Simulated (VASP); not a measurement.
Wanted: the native input for a VASP 6.6.1 run.

```
Task                   : single point
Functional             : PBEsol
Potentials or basis    : VASP PAW PBE potentials, release 64 (Cu, La, Te)
Cutoff                 : 520 eV
k mesh                 : 4 × 4 × 4
Occupations            : fermi-dirac, width 0.02 eV
Spin                   : no spin polarisation
Dipole correction      : no
Further INCAR settings : ALGO = Normal; EDIFF = 1e-06; NBANDS = 25
```

The structure of LaCuTe2 lies in POSCAR:

```
LaCuTe2
1.0
    2.1820120000      1.2597850000      6.5810620000
   -2.1820120000      1.2597850000      6.5810620000
    0.0000000000     -2.5195710000      6.5810620000
Cu La Te
1 1 2
Direct
    1.0018685574     -0.0220841064      0.0146539846
    0.5053085884      0.4964974545      0.5027912394
    0.2533472636      0.2663109870      0.2675874858
    0.7377727934      0.7478721879      0.7296382054
```

One way to write it, as run:

INCAR

```
SYSTEM = LaCuTe2
  ALGO = Normal
  EDIFF = 1E-6
  ENCUT = 520
  GGA = PS
  ISIF = 2
  ISMEAR = -1
  LASPH = .TRUE.
  LCHARG = .FALSE.
  LREAL = .FALSE.
  LWAVE = .FALSE.
  NBANDS = 25
  NELM = 100
  PREC = Accurate
  SIGMA = 0.02
```

KPOINTS

```
k-points
0
G
  4 4 4
  0 0 0
```

Potentials or basis: VASP PAW PBE potentials, release 64 (Cu, La, Te).

Command:

```bash
$ cat potpaw_PBE.64/Cu/POTCAR potpaw_PBE.64/La/POTCAR potpaw_PBE.64/Te/POTCAR > POTCAR
$ mpirun -np 1 vasp_std > vasp.out
```

Results of the run:

```json
{
  "Pressure": "1.0 GPa",
  "Largest force": "0.315 eV/Å",
  "Band gap on the k mesh": "0.52 eV (least direct gap 1.09 eV)"
}
```

Caveat: the k points lie up to 0.42 Å⁻¹ apart; the atoms stand as in a frame of molecular dynamics; the PAW data sets were made with another functional, which shifts forces and pressure a little; spin-orbit coupling is left out, which moves the levels of the heavy elements.

Run time: 9.9 min on 1 thread of Intel(R) Xeon(R) Platinum 8259CL CPU @ 2.50GHz (Skylake/Cascade Lake) (shared host), peak memory 0.48 GiB.
